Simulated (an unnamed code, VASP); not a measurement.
**InP4: VASP beside the unnamed code**

```
CELL_PARAMETERS angstrom
3.67330 -6.37007 -0.01697
7.35320 0.00382 -0.01660
3.66110 -2.11335 6.39330
ATOMIC_POSITIONS crystal
In 0.36619 0.36719 0.89938
In 0.64041 0.64143 0.07767
In 0.13763 0.13837 0.58414
P 0.88030 0.88136 0.91504
P 0.38208 0.38299 0.40647
P 0.32107 0.88077 0.91617
P 0.82295 0.38417 0.40851
P 0.87967 0.32218 0.91622
P 0.38338 0.82365 0.40852
P 0.62181 0.62255 0.58741
P 0.11907 0.12006 0.09401
P 0.61929 0.17173 0.58648
P 0.11915 0.66691 0.09331
P 0.17065 0.62027 0.58638
P 0.66597 0.12009 0.09337
```

Alike in both runs: functional PBEsol; k mesh 4 × 4 × 3; occupations gaussian, width 0.1 eV; no spin polarisation.

The unnamed code relaxed the structure, and its values are those at the end. VASP's run is a single point on that final structure, the one shown.

```csv
,VASP,unnamed code
version,VASP 6.6.1,unnamed code
potentials or method,"VASP PAW PBE potentials, release 64 (In_d, P)","scalar-relativistic, plane waves, PAW"
plane-wave cutoff (eV),520,420
valence electrons in the cell,99,99
```

The unnamed code gave:

| Item | Value |
| --- | --- |
| gap on the k mesh at the Fermi level (eV) | none |
| pressure (GPa) | 0.0 |
| rms of the force components (eV/Å) | 0.012 |

Question: Which values does VASP return?

Answer: gap on the k mesh at the Fermi level (eV): none; pressure (GPa): 0.0; rms of the force components (eV/Å): 0.016.

VASP's potentials were made for PBE, not for PBEsol. A gap of «none» marks a metal or a gap that the smearing closes.

Run times:

- unnamed code: 60 s of wall time on 4 threads of an Intel Xeon Platinum 8488C (Sapphire Rapids), started by `dft run input.yaml --threads 4 --pin off --max-ram 9216MiB --backend cpu --events-out ev --progress --plain --runs-dir out`.

Each time is that of a single run on a host shared with other jobs, which can slow it. The unnamed code's time covers its whole relaxation, of 6 steps. The unnamed code was a development build. These times show the scale of the cost.
